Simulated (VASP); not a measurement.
FrBr, 2 atoms in the cell. Symmetry: Fm-3m, No. 225, cubic system. Conventional cell: a = 7.770 Å, b = 7.770 Å, c = 7.770 Å, α = 90.00°, β = 90.00°, γ = 90.00°. Within 5.1 Å of Fr (site symmetry m-3m) lie 6 Br at 3.88 Å. Br (site symmetry m-3m) has 6 Fr at 3.88 Å within 5.1 Å. 

- Program: VASP 6.6.1
- Task: single point
- Functional: PBEsol
- Potentials or basis: VASP PAW PBE potentials, release 64 (Fr_sv, Br)
- Cutoff: 500 eV
- k mesh: 4 × 4 × 4
- Occupations: gaussian, width 0.05 eV
- Spin: no spin polarisation
- Dipole correction: no
- Further INCAR settings: ALGO = Normal; EDIFF = 1e-06; NBANDS = 15

Potentials or basis: VASP PAW PBE potentials, release 64 (Fr_sv, Br).

The run is started by

```console
$ cat potpaw_PBE.64/Fr_sv/POTCAR potpaw_PBE.64/Br/POTCAR > POTCAR
$ mpirun -np 1 vasp_std > vasp.out
```

Hardware: 1 thread of Intel(R) Xeon(R) 6975P-C (Granite Rapids), on a shared host.

Question: How long does it take, and how much memory?

Answer: It took 8.8 s on 1 thread of Intel(R) Xeon(R) 6975P-C (Granite Rapids) (shared host), peak memory 0.24 GiB. Counts: scf iterations 14, k points 8.
